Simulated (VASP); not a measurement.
Ti:

```
CELL_PARAMETERS angstrom
2.95000 0.00000 0.00000
-1.47500 2.55477 0.00000
0.00000 0.00000 4.68000
ATOMIC_POSITIONS crystal
Ti 0.33333 0.66667 0.25000
Ti 0.66667 0.33333 0.75000
```

* Program: VASP 6.6.1
* Task: relaxation of volume and atoms at fixed shape
* Functional: LDA
* Potentials or basis: VASP PAW LDA potentials, release 64 (Ti_sv)
* Cutoff: 500 eV
* k mesh: 7 × 7 × 4
* Occupations: fermi-dirac, width 0.05 eV
* Spin: no spin polarisation

At the start: pressure -9.8 GPa; volume 17.64 Å³/atom.

Question: Where does the relaxation end?

Answer: Over 3 steps the energy falls by 50.4 meV/atom and the volume is 16.11 Å³/atom (-8.7 %); space group P6_3/mmc (No. 194, to 0.1 Å) before and after.

Step by step:
```csv
step,energy change (eV),largest force (eV/Å),pressure (GPa),volume (Å³)
1,0.0000,0.0000,-9.83,35.27
2,-0.0377,0.0000,9.78,30.03
3,-0.1007,0.0000,-0.09,32.22
```

Final structure:
```
CELL_PARAMETERS angstrom
2.86236 0.00000 0.00000
-1.43118 2.47888 0.00000
0.00000 0.00000 4.54097
ATOMIC_POSITIONS crystal
Ti 0.33333 0.66667 0.25000
Ti 0.66667 0.33333 0.75000
```

Timing: the LDA cell relaxation behind this (2 atoms in its input) needed 37 s on one MPI rank of Intel Xeon 8481C. The command was `mpirun -np 1 vasp_std > vasp.out`. The host was shared with other jobs, which can slow a run.
